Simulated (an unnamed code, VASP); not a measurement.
## One calculation of FePt, two programs

```
CELL_PARAMETERS angstrom
2.72350 0.00000 0.00000
0.00000 2.72350 0.00000
0.00000 0.00000 3.72000
ATOMIC_POSITIONS crystal
Pt 0.50000 0.50000 0.50000
Fe 0.00000 0.00000 0.00000
```

Alike in both runs: task single point; functional PBE; k mesh 8 × 8 × 6; occupations fermi-dirac, width 0.05 eV; collinear spin; fixed moment 3.8 μB.

|  | VASP | unnamed code |
| --- | --- | --- |
| version | VASP 6.6.1 | unnamed code |
| potentials or method | VASP PAW PBE potentials, release 64 (Pt_sv_GW, Fe_sv) | unnamed-code PAW |
| plane-wave cutoff (eV) | 690 | 420 |
| valence electrons in the cell | 34 | 34 |

VASP gave:

| Item | Value |
| --- | --- |
| pressure (GPa) | 7.5 |
| traceless stress, the component that is largest in VASP (GPa) | -2.28 |
| net moment per atom (μB) | 1.90 |
| size of the moment on the site where the two differ most (μB) | 3.10 |

**Question.** Which values does the unnamed code return?

**Answer.** Pressure (GPa): 8.3; traceless stress, the component that is largest in VASP (GPa): -2.23; net moment per atom (μB): 1.90; size of the moment on the site where the two differ most (μB): 3.24.

Site moments also hang on the region over which each program counts them.

Spin-orbit coupling is off throughout.

Cost of the runs:

- unnamed code: 2.6 s of wall time on 2 threads of an Arm Neoverse V2, started by `dft run input.yaml --threads 2 --pin off --max-ram 5632MiB --backend cpu --events-out ev --progress --plain --runs-dir out`.

Each time is that of a single run on a shared host, so it is rough. A run may also have computed things that aren't shown. The unnamed code was a development build.
